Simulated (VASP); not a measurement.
Set up this calculation in VASP 6.6.1, as the native input.

| Property | Result |
| --- | --- |
| Task | single point |
| Functional | PBE |
| Dispersion | D3(BJ) |
| Potentials or basis | VASP PAW PBE potentials, release 64 (S, Ta_pv) |
| Cutoff | 400 eV |
| k mesh | 12 × 12 × 1 |
| Occupations | gaussian, width 0.04 eV |
| Spin | no spin polarisation |
| Dipole correction | yes |
| Further INCAR settings | ALGO = Normal; EDIFF = 1e-06; NBANDS = 18; NELMDL = -8 |

The structure of TaS2 lies in POSCAR:

```
TaS2
1.0
    3.2858156674      0.0000000000      0.0000000000
   -1.6429078337      2.8455998402      0.0000000000
    0.0000000000      0.0000000000     25.9000000000
S Ta
2 1
Direct
    0.6666666667      0.3333333333      0.2880080391
    0.6666666667      0.3333333333      0.4096232381
    0.3333333333      0.6666666667      0.3488939683
```

The input as run:

INCAR

```
ALGO     = Normal         # electronic algorithm
DIPOL    = 0.5 0.5 0.349
EDIFF    = 1E-6           # SCF threshold, eV
ENCUT    = 400            # plane-wave cutoff, eV
GGA      = PE             # functional
GGA_COMPAT= False        
IDIPOL   = 3            
ISIF     = 2              # what is computed and relaxed
ISMEAR   = 0              # smearing method
IVDW     = 12             # dispersion correction
LASPH    = True           # aspherical terms in the spheres
LCHARG   = False          # write CHGCAR
LDIPOL   = True         
LREAL    = False          # projectors in reciprocal space
LWAVE    = False          # write WAVECAR
NBANDS   = 18             # bands
NELM     = 120            # most SCF steps
NELMDL   = -8           
PREC     = Accurate       # precision mode
SIGMA    = 0.04           # smearing width, eV
```

KPOINTS

```
k-points
0
Gamma
  12 12 1
```

Potentials or basis: VASP PAW PBE potentials, release 64 (S, Ta_pv).

Run with:

```console
$ cat potpaw_PBE.64/S/POTCAR potpaw_PBE.64/Ta_pv/POTCAR > POTCAR
$ mpirun -np 1 vasp_std > vasp.out
```

It gave:

- Largest force: 0.049 eV/Å
- Band gap on the k mesh: zero (an odd number of electrons rules out a gap without spin polarisation)
- Dispersion energy per atom: -0.293 eV

Caveat: spin-orbit coupling is left out, which moves the levels of the heavy elements.

Run time: 2.3 min on 1 thread of AMD EPYC 7R43 64-Core Processor (Zen 3), on a shared host, peak memory 0.29 GiB.
